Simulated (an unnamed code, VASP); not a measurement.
# OsIBr: VASP beside the unnamed code

The input INCAR:

```
SYSTEM = OsIBr
ALGO = Normal
DIPOL = 0.5 0.5 0.291
EDIFF = 1E-7
ENCUT = 520
GGA = PE
IDIPOL = 3
ISIF = 2
ISMEAR = -1
LASPH = .True.
LCHARG = .True.
LDIPOL = .True.
LELF = .True.
LREAL = .False.
LVACPOTAV = .True.
LVHAR = .True.
LWAVE = .False.
NBANDS = 18
NELM = 80
PREC = Accurate
SIGMA = 0.02
```

File KPOINTS:

```
k-points
0
Gamma
  12 12 1
  0 0 0
```

The input POSCAR:

```
OsIBr
1.0
    3.7533212190      0.0000000000      0.0000000000
   -1.8766606095      3.2504715242      0.0000000000
    0.0000000000      0.0000000000     30.9119133568
Os Br I
1 1 1
Direct
    0.3333333333      0.6666666667      0.2845175089
    0.6666666667      0.3333333333      0.3468768943
    0.6666666667      0.3333333333      0.2420552500
```

Input for the unnamed code:

```yaml
crystal:
  lattice:
    - [3.753321219, 0.0, 0.0]
    - [-1.8766606095, 3.2504715242, 0.0]
    - [0.0, 0.0, 30.9119133568]
  atoms:
    - { symbol: Os, position: [0.3333333333, 0.6666666667, 0.2845175089] }
    - { symbol: Br, position: [0.6666666667, 0.3333333333, 0.3468768943] }
    - { symbol: I, position: [0.6666666667, 0.3333333333, 0.24205525] }
  periodic: [true, true, false]
kpoints:
  mp_grid: { grid: [12, 12, 1] }
  band_path:
    path:
      - [0, 0, 0]
      - [0.5, 0, 0]
      - [0.3333333333333, 0.3333333333333, 0]
      - [0, 0, 0]
    npoints: 10
hamiltonian:
  xc: pbe
scf:
  occupations: { method: fermi_dirac, width: 0.02 }
  n_extra_bands: 4
output:
  forces: true
  stress: true
  eigenvalues: true
```

Alike in both runs: task single point; functional PBE; k mesh 12 × 12 × 1; occupations fermi-dirac, width 0.02 eV; no spin polarisation.

|  | VASP | unnamed code |
| --- | --- | --- |
| version | VASP 6.6.1 | unnamed code |
| potentials or method | VASP PAW PBE potentials, release 64 (Os, Br, I) | plane waves, PAW |
| plane-wave cutoff (eV) | 520 | 420 |
| valence electrons in the cell | 22 | 40 |

```csv
,VASP,unnamed code,unnamed code less VASP
rms of the force components (eV/Å),0.074,0.078,+0.0044
```

Atom by atom the forces differ by 0.008 eV/Å (rms over components). The functional is the same, so the differences come from potentials, cutoffs and numerics. VASP's potentials hold 22 valence electrons a cell and the unnamed code's 40, so a difference there can come from the potentials and not from the codes.

Spin-orbit coupling is off throughout.

How long it took:

|  | VASP | unnamed code |
| --- | --- | --- |
| wall time | not given | 9.3 s |
| run on | 1 core | 4 threads |
| processor | Intel Xeon 6975P-C (Granite Rapids) | Arm Neoverse V1 |
| launch command | `mpirun -np 1 vasp_std > vasp.out` | `dft run input.yaml --threads 4 --pin off --max-ram 5529MiB --backend cpu --events-out ev --progress --plain --runs-dir out` |

Each run was timed once on a host shared with other jobs, which can slow it. A time includes anything else that the run computed. The unnamed code was a development build. These times show the scale of the cost.
